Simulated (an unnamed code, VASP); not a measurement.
## One calculation of CdS, two programs

```
CELL_PARAMETERS angstrom
0.00000 2.93928 2.93928
2.93928 0.00000 2.93928
2.93928 2.93928 0.00000
ATOMIC_POSITIONS crystal
Cd 0.00000 0.00000 0.00000
S 0.75000 0.75000 0.75000
```

Alike in both runs: functional r2SCAN; k mesh 14 × 14 × 14; occupations fermi-dirac, width 0.08 eV; no spin polarisation.

The unnamed code relaxed the structure, and its values are those at the end. VASP's run is a single point on that final structure, the one shown.

|  | VASP | unnamed code |
| --- | --- | --- |
| version | VASP 6.6.1 | unnamed code |
| potentials or method | VASP PAW PBE potentials, release 64 (Cd, S) | PAW with the unnamed code's default frozen-core files, scalar-relativistic |
| plane-wave cutoff (eV) | 520 | 500 |
| valence electrons in the cell | 18 | 26 |

The unnamed code gave:

```
pressure (GPa) : 0.0
```

Which values does VASP return?

Pressure (GPa): 0.3.

VASP's potentials were made for PBE, not for r2SCAN. With one functional, cell and mesh, what is left measures potentials, basis and numerics. VASP's potentials hold 18 valence electrons a cell and the unnamed code's 26, so a difference there can come from the potentials and not from the codes.

Cost of the runs:

- unnamed code: 54 s of wall time on 1 thread of an Arm Neoverse V2, started by `dft run input.yaml --threads 1 --pin off --max-ram 3072MiB --backend cpu --events-out ev --progress --plain --runs-dir out`.

Each time is that of a single run on a host shared with other jobs, which can slow it. The unnamed code's time covers its whole relaxation, of 3 steps. The unnamed code was a development build.
